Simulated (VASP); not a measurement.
# PtS2 in VASP: notebook

The runs below take PtS2 through single point, with PBE+D3(BJ).

Program: VASP 6.6.1. These are calculated values, not measurements. Logs are shortened: lines on timing, memory, paths and dates and some standing lists are left out, and cuts for length are marked.

## (1) The cell of the first run

The cell holds a slab with vacuum, 3 atoms: a = 3.683 Å, b = 3.683 Å, c = 32.000 Å, α = 90.00°, β = 90.00°, γ = 120.00°.

## (2) Single point, PBE+D3(BJ)

INCAR reads:

```
PREC = Accurate
ENCUT = 400
EDIFF = 1E-6
ISMEAR = 0
SIGMA = 0.02
LREAL = F
LASPH = T
NELM = 120
ALGO = Normal
ISIF = 2
LWAVE = F
LCHARG = T
LDIPOL = T
IDIPOL = 3
DIPOL = 0.5 0.5 0.500
GGA = PE
IVDW = 12
LELF = T
LVHAR = T
LVACPOTAV = T
NBANDS = 18
GGA_COMPAT = F
NELMDL = -8
```

KPOINTS reads:

```
regular mesh
0
Gamma
  9 9 1
```

POSCAR reads:

```
PtS2
1.0
    3.6830000000      0.0000000000      0.0000000000
   -1.8415000000      3.1895715621      0.0000000000
    0.0000000000      0.0000000000     32.0000000000
Pt S
1 2
Direct
    0.0000000000      0.0000000000      0.5000000000
    0.3333333333      0.6666666667      0.5367968750
    0.6666666667      0.3333333333      0.4632031250
```

Potentials or basis: VASP PAW PBE potentials, release 64 (Pt, S).

On the command line:

```
cat potpaw_PBE.64/Pt/POTCAR potpaw_PBE.64/S/POTCAR > POTCAR
mpirun -np 1 vasp_std > vasp.out
```

OUTCAR:

```text
PREC = Accurate
   ENCUT = 400
   EDIFF = 1E-6
   ISMEAR = 0
   LREAL = F
   LASPH = T
   NELM = 120
   ISIF = 2
   GGA = PE
   IVDW = 12
   NELMDL = -8
 IVDW          = 12

 ion  position               nearest neighbor table
   1  0.000  0.000  0.500-   2 2.43   3 2.43   2 2.43   3 2.43   3 2.43   2 2.43
   2  0.333  0.667  0.537-   1 2.43   1 2.43   1 2.43
   3  0.667  0.333  0.463-   1 2.43   1 2.43   1 2.43

  LATTYP: Found a hexagonal cell.
 ALAT       =     3.6830000000
 C/A-ratio  =     8.6885691013

  Lattice vectors:

 A1 = (   3.6830000000,   0.0000000000,   0.0000000000)
 A2 = (  -1.8415000000,   3.1895715621,   0.0000000000)
 A3 = (   0.0000000000,   0.0000000000,  32.0000000000)

Analysis of symmetry for initial positions (statically):
=====================================================================
 Subroutine PRICEL returns:
 Original cell was already a primitive cell.

 Routine SETGRP: Setting up the symmetry group for a
 hexagonal supercell.

 Subroutine GETGRP returns: Found 12 space group operations
 (whereof 12 operations were pure point group operations)
 out of a pool of 24 trial point group operations.

The static configuration has the point symmetry D_3d.

Analysis of symmetry for dynamics (positions and initial velocities):
=====================================================================
 Subroutine PRICEL returns:
 Original cell was already a primitive cell.

 Routine SETGRP: Setting up the symmetry group for a
 hexagonal supercell.

 Subroutine GETGRP returns: Found 12 space group operations
 (whereof 12 operations were pure point group operations)
 out of a pool of 24 trial point group operations.

The dynamic configuration has the point symmetry D_3d.

 Subroutine INISYM returns: Found 12 space group operations
 (whereof 12 operations are pure point group operations),
 and found     1 'primitive' translations

----------------------------------------------------------------------------------------

                                     Primitive cell

  volume of cell :     375.9101

  direct lattice vectors                    reciprocal lattice vectors
     3.683000000  0.000000000  0.000000000     0.271517784  0.156760866  0.000000000
    -1.841500000  3.189571562  0.000000000     0.000000000  0.313521732  0.000000000
     0.000000000  0.000000000 32.000000000     0.000000000  0.000000000  0.031250000

  length of vectors
[... 72 lines left out ...]
   LREAL  =      F    real-space projection
   EDIFFG = 0.1E-04   stopping-criterion for IOM
   NSW    =      0    number of steps for IOM
   IBRION =     -1    ionic relax: 0-MD 1-quasi-New 2-CG
   NFREE  =      0    steps in history (QN), initial steepest desc. (CG)
   ISIF   =      2    stress and relaxation
   ISYM   =      2    0-nonsym 1-usesym 2-fastsym
   POTIM  = 0.5000    time-step for ionic-motion
   TEBEG  =    0.0;   TEEND  =   0.0 temperature during run
   PSTRESS=    0.0 pullay stress
   NELECT =      22.0000    total number of electrons
   NUPDOWN=      -1.0000    fix difference up-down
   EMIN   =  10.00;   EMAX   =-10.00  energy-range for DOS
   EFERMI =   0.00;   METHOD = LEGACY
   ISMEAR =     0;   SIGMA  =   0.02  broadening in eV -4-tet -1-fermi 0-gaus
   EFERMI_NEDOS =   21; number of points for ismear=-14 and -15
   IALGO  =     38    algorithm
   IMIX   =      4    mixing-type and parameters
     AMIX     =   0.40;   BMIX     =  1.00
     AMIX_MAG =   1.60;   BMIX_MAG =  1.00
  volume/ion in A,a.u.               =     125.30       845.59
  Fermi-wavevector in a.u.,A,eV,Ry     =   0.635606  1.201120  5.496678  0.403994
  Thomas-Fermi vector in A             =   1.699995
   LORBIT       =      0    0 simple, 1 ext, 2 COOP (PROOUT), +10 PAW based schemes
   GGA     = PE    functional components
   LHFCALC =     F    Hartree Fock is set to
   AEXX    =    0.0000 exact exchange contribution
   IVDW    =    12    specifies the selected vdW correction
   LEPSILON=     F    determine dielectric tensor
   LRPA    =     F    only Hartree local field effects (RPA)
 non-spin polarized calculation
 Gauss-broadening in eV      SIGMA  =   0.02
  energy-cutoff  :      400.00
  volume of cell :      375.91
 maximum number of plane-waves:      6900
   NGX = 13   NGY = 13   NGZ =105

 number of electron      22.0000002 magnetization

 dipolmoment           0.000000      0.000000     -0.000000 electrons x Angstroem

 Free energy of the ion-electron system (eV)
  ---------------------------------------------------
  ext. energy  EPLUGINS =         0.00000000
  ---------------------------------------------------
  free energy    TOTEN  =       -15.38538301 eV

  energy without entropy =      -15.38538301  energy(sigma->0) =      -15.38538301

 E-fermi :  -4.4605     XC(G=0):  -2.0160

 val. band max:       -4.5852420441   @ k =   0.2222   0.1111   0.0000
 cond. band min:      -2.9323937099   @ k =   0.2222   0.0000   0.0000
 fundamental gap:      1.6528483342
 Fermi energy:        -4.4604830565

 k-point     1 :       0.0000    0.0000    0.0000
  band No.  band energies     occupation
      1     -18.3512      2.00000
      2     -16.1100      2.00000
      3     -10.0287      2.00000
      4     -10.0287      2.00000
      5      -9.3621      2.00000
      6      -7.2970      2.00000
[... 229 lines left out ...]
      5      -9.4384      2.00000
      6      -7.8675      2.00000
[... 10 lines left out ...]
     17       4.5031      0.00000
     18       4.5886      0.00000

------------------------ aborting loop because EDIFF is reached ----------------------------------------

 Edisp (eV)   -0.76987

 E8    (eV) :    -0.3317

  FORCE on cell =-STRESS in cart. coord.  units (eV):
  Direction    XX          YY          ZZ          XY          YZ          ZX
  --------------------------------------------------------------------------------------
  -------------------------------------------------------------------------------------
  Total      -3.34861    -3.34861    -0.41568    -0.00000     0.00000    -0.00000
  in kB     -14.27220   -14.27220    -1.77170    -0.00000     0.00000    -0.00000
  external pressure =      -10.11 kB  Pullay stress =        0.00 kB

 VOLUME and BASIS-vectors are now :
 -----------------------------------------------------------------------------
  energy-cutoff  :      400.00
  volume of cell :      375.91
      direct lattice vectors                 reciprocal lattice vectors
     3.683000000  0.000000000  0.000000000     0.271517784  0.156760866  0.000000000
    -1.841500000  3.189571562  0.000000000     0.000000000  0.313521732  0.000000000
     0.000000000  0.000000000 32.000000000     0.000000000  0.000000000  0.031250000

 POSITION                                       TOTAL-FORCE (eV/Angst)
 -----------------------------------------------------------------------------------
      0.00000      0.00000     16.00000         0.000000      0.000000      0.000000
     -0.00000      2.12638     17.17750        -0.000000     -0.000000     -0.181333
      1.84150      1.06319     14.82250         0.000000      0.000000      0.181333
 -----------------------------------------------------------------------------------
    total drift:                               -0.000000      0.000000     -0.000000

  FREE ENERGIE OF THE ION-ELECTRON SYSTEM (eV)
  ---------------------------------------------------
  free  energy   TOTEN  =       -16.1552556988 eV

  energy  without entropy=      -16.1552556988  energy(sigma->0) =      -16.15525570

 vacuum level on the upper side and lower side of the slab         1.783         1.783
```

OSZICAR:

```text
N       E                     dE             d eps       ncg     rms          rms(c)
DAV:   1     0.160522905158E+03    0.16052E+03   -0.59748E+03   440   0.691E+02
DAV:   2     0.305402638104E+01   -0.15747E+03   -0.14739E+03   734   0.142E+02
DAV:   3    -0.164486644983E+02   -0.19503E+02   -0.19389E+02   562   0.654E+01
DAV:   4    -0.167751426450E+02   -0.32648E+00   -0.32605E+00   582   0.103E+01
DAV:   5    -0.167822060357E+02   -0.70634E-02   -0.70620E-02   608   0.146E+00
DAV:   6    -0.167824894985E+02   -0.28346E-03   -0.28346E-03   646   0.274E-01
DAV:   7    -0.167824975076E+02   -0.80090E-05   -0.80089E-05   624   0.409E-02
DAV:   8    -0.167824979495E+02   -0.44197E-06   -0.44206E-06   580   0.889E-03    0.157E+01
DAV:   9    -0.157096132321E+02    0.10729E+01   -0.80481E+00   498   0.248E+01    0.109E+01
DAV:  10    -0.154308895781E+02    0.27872E+00   -0.21088E+00   488   0.135E+01    0.448E+00
DAV:  11    -0.153922537962E+02    0.38636E-01   -0.14528E-01   566   0.297E+00    0.993E-01
DAV:  12    -0.153848409420E+02    0.74129E-02   -0.27784E-02   530   0.146E+00    0.260E-01
DAV:  13    -0.153851615662E+02   -0.32062E-03   -0.24954E-03   582   0.316E-01    0.227E-01
DAV:  14    -0.153853858893E+02   -0.22432E-03   -0.63879E-04   546   0.213E-01    0.169E-01
DAV:  15    -0.153854359107E+02   -0.50021E-04   -0.20215E-04   526   0.121E-01    0.192E-01
DAV:  16    -0.153853836711E+02    0.52240E-04   -0.87768E-05   588   0.471E-02    0.807E-02
DAV:  17    -0.153853830120E+02    0.65909E-06   -0.86036E-06   562   0.145E-02
   1 F= -.16155256E+02 E0= -.16155256E+02  d E =-.211095E-19
```

stdout:

```text
POSCAR found type information on POSCAR PtS
 POSCAR found :  2 types and       3 ions
 scaLAPACK will be used
 LDA part: xc-table for (Slater+PW92), standard interpolation
 POSCAR, INCAR and KPOINTS ok, starting setup
 FFT: planning ... GRIDC
 FFT: planning ... GRID_SOFT
 FFT: planning ... GRID
 WAVECAR not read
 entering main loop
 -----------------------------------------------------------------------------
|                                                                             |
|           W    W    AA    RRRRR   N    N  II  N    N   GGGG   !!!           |
|           W    W   A  A   R    R  NN   N  II  NN   N  G    G  !!!           |
|           W    W  A    A  R    R  N N  N  II  N N  N  G       !!!           |
|           W WW W  AAAAAA  RRRRR   N  N N  II  N  N N  G  GGG   !            |
|           WW  WW  A    A  R   R   N   NN  II  N   NN  G    G                |
|           W    W  A    A  R    R  N    N  II  N    N   GGGG   !!!           |
|                                                                             |
|     Did not find any points to average over, which means that no vacuum     |
|     field-free region was found. Please increase the size of  your cell     |
|     in the dimension of the dipole correction to obtain accurate            |
|     workfunction values.                                                    |
|                                                                             |
 -----------------------------------------------------------------------------
```

Wall time 64 s (1 thread of Intel Xeon 8481C, shared host); peak memory 0.33 GiB.

Results:

| Item | Value |
| --- | --- |
| Free energy | -16.1553 eV |
| Largest force | 0.181 eV/Å |
| Band gap on the k mesh | 1.65 eV (least direct gap 1.66 eV) |
| Dispersion energy per atom | -0.257 eV |

Forces in eV/Å, atoms in the order of the input:
```
Pt   0.000  0.000  0.000
S    0.000  0.000 -0.181
S    0.000  0.000  0.181
```

Caveat: spin-orbit coupling is left out, which moves the levels of the heavy elements.

## (3) Single point, PBE+D3(BJ)

This run uses another cell than the first one.

INCAR reads:

```
PREC = Accurate
ENCUT = 400
EDIFF = 1E-6
ISMEAR = 0
SIGMA = 0.02
LREAL = False
LASPH = True
NELM = 120
ALGO = Normal
ISIF = 2
LWAVE = False
LCHARG = False
LDIPOL = True
IDIPOL = 3
DIPOL = 0.5 0.5 0.500
GGA = PE
IVDW = 12
NBANDS = 18
GGA_COMPAT = False
NELMDL = -8
```

KPOINTS is that of step 2.

POSCAR reads:

```
PtS2
1.0
    3.6120000000      0.0000000000      0.0000000000
   -1.8060000000      3.1280837585      0.0000000000
    0.0000000000      0.0000000000     32.0000000000
Pt S
1 2
Direct
    0.0000000000      0.0000000000      0.5000000000
    0.3333333333      0.6666666667      0.5408281250
    0.6666666667      0.3333333333      0.4591718750
```

Potentials or basis: VASP PAW PBE potentials, release 64 (Pt, S).

On the command line:

```
cat potpaw_PBE.64/Pt/POTCAR potpaw_PBE.64/S/POTCAR > POTCAR
mpirun -np 1 vasp_std > vasp.out
```

It took 65 s on 1 thread of Intel Xeon 8481C, shared host; peak memory 0.33 GiB.

The run converged. Its results:

```yaml
Free_energy: -16.1156 eV
Largest_force: 1.198 eV/Å
Band_gap_on_the_k_mesh: 1.68 eV (least direct gap 1.76 eV)
Dispersion_energy_per_atom: -0.262 eV
```

Forces on the atoms (eV/Å):
```
Pt   0.000  0.000  0.000
S    0.000  0.000 -1.198
S    0.000  0.000  1.198
```

Levels at points of the mesh, in eV from the valence-band top:
```tsv
k point	band 8	band 9	band 10	band 11	band 12	band 13	band 14	band 15
(0.00, 0.00, 0.00)	-0.87	-0.62	-0.14	-0.14	2.91	2.91	5.24	5.93
```

Caveat: spin-orbit coupling is left out, which moves the levels of the heavy elements.

## (4) Single point, PBE+D3(BJ)

This run uses another cell than the first one.

INCAR reads:

```
ALGO = Normal
DIPOL = 0.5 0.5 0.500
EDIFF = 1E-6
ENCUT = 400
GGA = PE
GGA_COMPAT = F
IDIPOL = 3
ISIF = 2
ISMEAR = 0
IVDW = 12
LASPH = T
LCHARG = T
LDIPOL = T
LELF = T
LREAL = F
LVACPOTAV = T
LVHAR = T
LWAVE = F
NBANDS = 18
NELM = 120
NELMDL = -8
PREC = Accurate
SIGMA = 0.02
```

KPOINTS reads:

```
k-points
0
Gamma
  9 9 1
```

POSCAR reads:

```
PtS2
1.0
    3.4700000000      0.0000000000      0.0000000000
   -1.7350000000      3.0051081511      0.0000000000
    0.0000000000      0.0000000000     32.0000000000
Pt S
1 2
Direct
    0.0000000000      0.0000000000      0.5000000000
    0.3333333333      0.6666666667      0.5418437500
    0.6666666667      0.3333333333      0.4581562500
```

On the command line:

```
cat potpaw_PBE.64/Pt/POTCAR potpaw_PBE.64/S/POTCAR > POTCAR
mpirun -np 1 vasp_std > vasp.out
```

Wall time 3.1 min (1 thread of Intel Xeon (Emerald Rapids), shared host); peak memory 0.34 GiB.

The run converged. Its results:

* Free energy: -16.2060 eV
* Largest force: 0.751 eV/Å
* Band gap on the k mesh: 1.68 eV (least direct gap 1.81 eV)
* Dispersion energy per atom: -0.283 eV

Forces in eV/Å, atoms in the order of the input:
```
Pt   0.000  0.000  0.000
S    0.000  0.000 -0.751
S    0.000  0.000  0.751
```

Levels at points of the mesh, in eV from the valence-band top:
```
           k point  band 7  band 8  band 9  band 10  band 11  band 12  band 13  band 14  band 15  band 16
(0.00, 0.00, 0.00)   -2.80   -1.14   -0.97    -0.07    -0.07     3.07     3.07     5.32     5.78     6.24
```

Caveat: spin-orbit coupling is left out, which moves the levels of the heavy elements.

## (5) Single point, PBE+D3(BJ)

This run uses another cell than the first one.

INCAR reads:

```
ALGO     = Normal         # electronic algorithm
DIPOL    = 0.5 0.5 0.500
EDIFF    = 1E-6           # SCF threshold, eV
ENCUT    = 400            # plane-wave cutoff, eV
GGA      = PE             # functional
GGA_COMPAT= F            
IDIPOL   = 3            
ISIF     = 2              # what is computed and relaxed
ISMEAR   = 0              # smearing method
IVDW     = 12             # dispersion correction
LASPH    = T              # aspherical terms in the spheres
LCHARG   = F              # write CHGCAR
LDIPOL   = T            
LREAL    = F              # projectors in reciprocal space
LWAVE    = F              # write WAVECAR
NBANDS   = 18             # bands
NELM     = 120            # most SCF steps
NELMDL   = -8           
PREC     = Accurate       # precision mode
SIGMA    = 0.02           # smearing width, eV
```

KPOINTS is that of step 4.

POSCAR reads:

```
PtS2
1.0
    3.6120000000      0.0000000000      0.0000000000
   -1.8060000000      3.1280837585      0.0000000000
    0.0000000000      0.0000000000     32.0000000000
Pt S
1 2
Direct
    0.0000000000      0.0000000000      0.5000000000
    0.3333333333      0.6666666667      0.5398125000
    0.6666666667      0.3333333333      0.4601875000
```

On the command line:

```
cat potpaw_PBE.64/Pt/POTCAR potpaw_PBE.64/S/POTCAR > POTCAR
mpirun -np 1 vasp_std > vasp.out
```

It took 66 s on 1 thread of Intel Xeon 8481C, shared host; peak memory 0.33 GiB.

The run converged. Its results:

```yaml
Free_energy: -16.1825 eV
Largest_force: 0.856 eV/Å
Band_gap_on_the_k_mesh: 1.72 eV (least direct gap 1.80 eV)
Dispersion_energy_per_atom: -0.263 eV
```

Forces on the atoms (eV/Å):
```
Pt   0.000  0.000  0.000
S    0.000  0.000 -0.856
S    0.000  0.000  0.856
```

Levels at points of the mesh, in eV from the valence-band top:
```csv
k point,band 9,band 10,band 11,band 12,band 13,band 14
"(0.00, 0.00, 0.00)",-0.58,-0.18,-0.18,3.01,3.01,5.31
```

Caveat: spin-orbit coupling is left out, which moves the levels of the heavy elements.

## (6) The runs side by side

```tsv
cell	gap on the mesh (eV)	largest force (eV/Å)
a = 3.683, b = 3.683, c = 32.000 Å, angles 90.0, 90.0, 120.0°, 3 atoms, atomic positions A	1.65	0.18
a = 3.612, b = 3.612, c = 32.000 Å, angles 90.0, 90.0, 120.0°, 3 atoms, atomic positions B	1.68	1.20
a = 3.470, b = 3.470, c = 32.000 Å, angles 90.0, 90.0, 120.0°, 3 atoms, atomic positions C	1.68	0.75
a = 3.612, b = 3.612, c = 32.000 Å, angles 90.0, 90.0, 120.0°, 3 atoms, atomic positions D	1.72	0.86
```

Alike in all rows: task single point; level PBE+D3(BJ); potentials or basis VASP PAW PBE potentials, release 64 (Pt, S); no spin polarisation; k mesh 9 × 9 × 1; cutoff (eV) 400; smearing gaussian 0.02 eV.

Caveats: spin-orbit coupling is left out, which moves the levels of the heavy elements.

Absolute energies hang on the potentials; compare differences alone.
